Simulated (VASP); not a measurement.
Input of a VASP 6.6.1 run:

Contents of INCAR:

```
SYSTEM = La
  PREC = Accurate
  ENCUT = 600
  EDIFF = 1E-7
  ISMEAR = -1
  SIGMA = 0.08
  LREAL = .FALSE.
  LASPH = .TRUE.
  NELM = 60
  ALGO = Normal
  ISIF = 3
  LWAVE = .FALSE.
  LCHARG = .FALSE.
  IBRION = 2
  NSW = 60
  EDIFFG = -0.005
  PSTRESS = 1700.0
```

File KPOINTS:

```
Automatic mesh
0
G
  16 16 9
  0 0 0
```

POSCAR

```
La
1.0
    2.7314149053      0.0000000000      0.0000000000
   -1.3657074527      2.3654746963      0.0000000000
    0.0000000000      0.0000000000      4.4248921466
La
2
Direct
    0.3333333333      0.6666666667      0.2500000000
    0.6666666667      0.3333333333      0.7500000000
```

Potentials or basis: VASP PAW LDA potentials, release 64 (La).

Command:

```sh
$ cat potpaw_LDA.64/La/POTCAR > POTCAR
$ mpirun -np 1 vasp_std > vasp.out
```

Problem. What does it give for the band gap on the k mesh?

Solution. Zero (bands 11 and 12 overlap by 5.00 eV).

Problem. Estimate the relaxed cell.

Solution. a = 2.667 Å, b = 2.667 Å, c = 4.499 Å, α = 90.00°, β = 90.00°, γ = 120.00°.

Problem. Estimate the space group after relaxing (to 0.1 Å).

Solution. P6_3/mmc (No. 194).

Problem. Predict the relaxed volume.

Solution. 13.85 Å³/atom.

The path:
```
step  energy change (eV)  largest force (eV/Å)  pressure (GPa)  volume (Å³)
   1              0.0000                0.0000          150.91        28.59
   2             12.4394                0.0000          430.25        21.86
   3              0.8535                0.0000          171.14        27.65
   4              1.0184                0.0000          175.03        27.49
   5              1.0866                0.0000          176.63        27.43
   6              0.0033                0.0000          151.39        28.64
   7              0.8062                0.0000          170.58        27.68
   8              0.8199                0.0000          170.88        27.67
   9              0.6218                0.0000          166.33        27.85
  10              0.7813                0.0000          169.99        27.70
```

Caveat: the cell is relaxed towards a set pressure, so the run minimises the enthalpy, not the energy; spin-orbit coupling is left out, which moves the levels of the heavy elements.

The LDA cell relaxation behind this (2 atoms in its input) took 11 min of wall time on one MPI rank of AMD EPYC 7R13 (Zen 3). The host was shared with other jobs, which can slow a run.
